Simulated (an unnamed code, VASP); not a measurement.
## Two plane-wave programs on WO

```xyz
4
Lattice="0.0000 2.4129 2.4129 2.4129 0.0000 2.4129 4.8258 4.8258 0.0000" Properties=species:S:1:pos:R:3 pbc="T T T"
W     7.2386    4.8258    2.4129
W     4.8258    2.4129    2.4129
O     1.2064    1.2064    1.2064
O     3.6193    3.6193    1.2064
```

Alike in both runs: task single point; functional PBE; k mesh 10 × 10 × 5; occupations gaussian, width 0.02 eV; collinear spin; Hubbard terms W d U = 6.2 eV.

|  | VASP | unnamed code |
| --- | --- | --- |
| version | VASP 6.6.1 | unnamed code |
| potentials or method | VASP PAW PBE potentials, release 64 (W_sv, O) | scalar-relativistic, plane waves, PAW |
| plane-wave cutoff (eV) | 520 | 420 |
| valence electrons in the cell | 40 | 40 |

The unnamed code gave:

* gap on the k mesh at the Fermi level (eV): 0.96
* least direct gap on the mesh (eV): 0.96
* pressure (GPa): 10.3
* net moment per atom (μB): 0.00
* size of the moment on the site where the two differ most (μB): 1.42

Question: Which values does VASP return?

Answer: gap on the k mesh at the Fermi level (eV): 0.95; least direct gap on the mesh (eV): 1.22; pressure (GPa): 6.8; net moment per atom (μB): 0.00; size of the moment on the site where the two differ most (μB): 1.87.

Site moments also hang on the region over which each program counts them. The programs project onto different local orbitals, so the same U acts differently, and such runs can settle in different states.

Neither program's run includes spin-orbit coupling.

How long it took:

- unnamed code: 46 s of wall time on 1 thread of an Intel Xeon at 2.5 GHz (Skylake/Cascade Lake), started by `dft run input.yaml --threads 1 --pin off --max-ram 2560MiB --backend cpu --events-out ev --progress --plain --runs-dir out`.

Each run was timed once on a host shared with other jobs, which can slow it. A time includes anything else that the run computed. The unnamed code was a development build.
